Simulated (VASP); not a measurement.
# InSb (F-43m) in VASP: a series of runs, part 2 of 2

VASP 6.6.1. The steps go on from the part before.

**5. Single point, PBE**

Input file INCAR:

```
SYSTEM = InSb
PREC     = Accurate       ! precision mode
ENCUT    = 520            ! plane-wave cutoff, eV
EDIFF    = 1E-6           ! SCF threshold, eV
ISMEAR   = 0              ! smearing method
SIGMA    = 0.1            ! smearing width, eV
LREAL    = .FALSE.        ! projectors in reciprocal space
LASPH    = .TRUE.         ! aspherical terms in the spheres
NELM     = 60             ! most SCF steps
ALGO     = Normal         ! electronic algorithm
ISIF     = 2              ! what is computed and relaxed
LWAVE    = .FALSE.        ! write WAVECAR
LCHARG   = .TRUE.         ! write CHGCAR
GGA      = PE             ! functional
LELF     = .TRUE.         ! ELF
LVHAR    = .TRUE.       
NBANDS   = 46             ! bands
```

Input file KPOINTS:

```
regular mesh
0
G
  6 6 6
  0 0 0
```

Input file POSCAR:

```
InSb
1.0
    6.6332214156      0.0000000000      0.0000000000
    0.0000000000     -6.6332214156      0.0000000000
    0.0000000000      0.0000000000     -6.6332214156
In Sb
4 4
Direct
    0.0000000000      0.5000000000      0.5000000000
    0.5000000000      0.0000000000      0.5000000000
    0.5000000000      0.5000000000      0.0000000000
    0.0000000000      0.0000000000      0.0000000000
    0.2500000000      0.2500000000      0.2500000000
    0.7500000000      0.7500000000      0.2500000000
    0.7500000000      0.2500000000      0.7500000000
    0.2500000000      0.7500000000      0.7500000000
```

Potentials or basis: VASP PAW PBE potentials, release 64 (In_d, Sb).

Run with:

```bash
$ cat potpaw_PBE.64/In_d/POTCAR potpaw_PBE.64/Sb/POTCAR > POTCAR
$ mpirun -np 1 vasp_std > vasp.out
```

OUTCAR:

```text
SYSTEM = InSb
   PREC = Accurate
   ENCUT = 520
   EDIFF = 1E-6
   ISMEAR = 0
   LREAL = .FALSE.
   LASPH = .TRUE.
   NELM = 60
   ISIF = 2
   GGA = PE

 ion  position               nearest neighbor table
   1  0.000  0.500  0.500-   5 2.87   6 2.87   7 2.87   8 2.87
   2  0.500  0.000  0.500-   5 2.87   6 2.87   7 2.87   8 2.87
   3  0.500  0.500  0.000-   5 2.87   6 2.87   7 2.87   8 2.87
   4  0.000  0.000  0.000-   5 2.87   6 2.87   7 2.87   8 2.87
   5  0.250  0.250  0.250-   1 2.87   2 2.87   3 2.87   4 2.87
   6  0.750  0.750  0.250-   1 2.87   2 2.87   3 2.87   4 2.87
   7  0.750  0.250  0.750-   1 2.87   2 2.87   3 2.87   4 2.87
[... 1194 lines left out ...]
  Total        0.0183255      0.0183255      0.0183255      0.0000000     -0.0000000      0.0000000
  in kB        0.1005990      0.1005990      0.1005990      0.0000000     -0.0000000      0.0000000
  external PRESSURE =       0.1005990 kB  Pullay stress =       0.0000000 kB

 VOLUME and BASIS-vectors are now :
 -----------------------------------------------------------------------------
  energy-cutoff  :      520.00
  volume of cell :      291.86
      direct lattice vectors                 reciprocal lattice vectors
     6.633221416  0.000000000  0.000000000     0.150756312  0.000000000  0.000000000
     0.000000000 -6.633221416  0.000000000     0.000000000 -0.150756312  0.000000000
     0.000000000  0.000000000 -6.633221416     0.000000000  0.000000000 -0.150756312

 POSITION                                       TOTAL-FORCE (eV/Angst)
 -----------------------------------------------------------------------------------
      0.00000     -3.31661     -3.31661         0.000000      0.000000     -0.000000
      3.31661      0.00000     -3.31661         0.000000     -0.000000     -0.000000
      3.31661     -3.31661      0.00000         0.000000      0.000000     -0.000000
      0.00000      0.00000      0.00000        -0.000000     -0.000000     -0.000000
      1.65831     -1.65831     -1.65831         0.000000      0.000000      0.000000
      4.97492     -4.97492     -1.65831         0.000000     -0.000000      0.000000
      4.97492     -1.65831     -4.97492        -0.000000     -0.000000      0.000000
      1.65831     -4.97492     -4.97492         0.000000     -0.000000      0.000000
 -----------------------------------------------------------------------------------
    total drift:                                0.000000     -0.000000     -0.000000

  FREE ENERGIE OF THE ION-ELECTRON SYSTEM (eV)
  ---------------------------------------------------
  free  energy   TOTEN  =       -27.8133077019 eV

  energy  without entropy=      -27.8123002556  energy(sigma->0) =      -27.81280398
```

OSZICAR:

```text
N       E                     dE             d eps       ncg     rms          rms(c)
DAV:   1     0.655637188344E+03    0.65564E+03   -0.30165E+04  1840   0.157E+03
DAV:   2     0.490260875998E+02   -0.60661E+03   -0.59339E+03  1890   0.406E+02
DAV:   3    -0.243246486850E+02   -0.73351E+02   -0.71562E+02  2180   0.164E+02
DAV:   4    -0.280238305307E+02   -0.36992E+01   -0.36852E+01  2168   0.386E+01
DAV:   5    -0.281983960424E+02   -0.17457E+00   -0.17454E+00  2808   0.786E+00    0.765E+00
DAV:   6    -0.278423409455E+02    0.35606E+00   -0.75457E-01  2462   0.791E+00    0.434E+00
DAV:   7    -0.278086649079E+02    0.33676E-01   -0.36846E-01  2576   0.323E+00    0.111E+00
DAV:   8    -0.278102813127E+02   -0.16164E-02   -0.43455E-02  2424   0.177E+00    0.575E-01
DAV:   9    -0.278125543413E+02   -0.22730E-02   -0.47949E-03  2108   0.593E-01    0.134E-01
DAV:  10    -0.278131464316E+02   -0.59209E-03   -0.94222E-04  2362   0.220E-01    0.536E-02
DAV:  11    -0.278132844977E+02   -0.13807E-03   -0.18610E-04  2212   0.579E-02    0.154E-02
DAV:  12    -0.278133060769E+02   -0.21579E-04   -0.31096E-05  2268   0.285E-02    0.961E-03
DAV:  13    -0.278133071739E+02   -0.10970E-05   -0.64436E-06  1678   0.999E-03    0.343E-03
DAV:  14    -0.278133077019E+02   -0.52801E-06   -0.70875E-07  1328   0.414E-03
   1 F= -.27813308E+02 E0= -.27812804E+02  d E =-.100745E-02
```

stdout:

```text
POSCAR found type information on POSCAR InSb
 POSCAR found :  2 types and       8 ions
 scaLAPACK will be used
 LDA part: xc-table for (Slater+PW92), standard interpolation
 POSCAR, INCAR and KPOINTS ok, starting setup
 FFT: planning ... GRIDC
 FFT: planning ... GRID_SOFT
 FFT: planning ... GRID
 WAVECAR not read
 entering main loop
```

Run time: 6.1 min. Hardware: 1 thread of AMD EPYC 7R43 (Zen 3), shared host; peak memory 0.43 GiB.

What came out:

| Quantity | Value |
| --- | --- |
| Free energy | -27.8133 eV |
| Pressure | 0.0 GPa |
| Band gap on the k mesh | zero (filled and empty bands touch) |

Caveat: spin-orbit coupling is left out, which moves the levels of the heavy elements.

**6. The runs side by side**

```csv
task,cell,k mesh,cutoff (eV),gap on the mesh (eV),pressure (GPa)
single point,"a = 4.690 Å, angles 60.0°, 2 atoms",6 × 6 × 6,520,none,0.1
single point,"a = 4.690 Å, angles 60.0°, 2 atoms",12 × 12 × 12,520,none,0.0
relaxation of cell and atoms,"relaxed from a = 4.690 Å, angles 60.0°, 2 atoms",12 × 12 × 12,600,none,0.0
single point,"a = 6.633 Å, 8 atoms",6 × 6 × 6,520,none,0.0
```

Alike in all rows: level PBE; potentials or basis VASP PAW PBE potentials, release 64 (In_d, Sb); no spin polarisation; smearing gaussian 0.1 eV.

Caveats: spin-orbit coupling is left out, which moves the levels of the heavy elements.

Absolute energies hang on the potentials; compare differences alone.
